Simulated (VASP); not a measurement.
BiB:

```xyz
2
Lattice="0.0679 2.7449 2.7449 2.7449 0.0679 2.7449 2.8128 2.8128 0.0000" Properties=species:S:1:pos:R:3 pbc="T T T"
B     0.0000    0.0000    0.0141
Bi    1.4064    1.4064    1.3583
```

This cell differs from its parent crystal: shear xy strain +5.0%.

Base run:

| Quantity | Value |
| --- | --- |
| Program | VASP 6.6.1 |
| Functional | PBE |
| Potentials or basis | VASP PAW PBE potentials, release 64 (B, Bi_d) |
| Cutoff | 500 eV |
| k mesh | 8 × 8 × 8 |
| Occupations | fermi-dirac, width 0.02 eV |
| Spin | no spin polarisation |

Its results: band gap on the k mesh zero (filled and empty bands touch); pressure 1.4 GPa.

The run is repeated on the same cell with these changes: functional from PBE to r2SCAN; cutoff from 500 eV to 550 eV. What comes out?

Band gap on the k mesh 0.09 eV (least direct gap 0.13 eV); pressure 0.1 GPa.

Caveats: the structure was generated, so it needn't be the stable form of BiB; spin-orbit coupling is left out, which moves the levels of the heavy elements; the PAW data sets were made with another functional, which shifts forces and pressure a little (at least some runs).

A k mesh can miss the band edges.

Wall-clock times with 2 atoms in the input: PBE single point, 47 s on one MPI rank of Intel Xeon (Emerald Rapids); r2SCAN single point, 7.1 min on one MPI rank of Intel Xeon 8481C. Launch command: `mpirun -np 1 vasp_std > vasp.out`. The times give a sense of scale, and aren't a controlled comparison. The hosts were shared, so the times are rough.
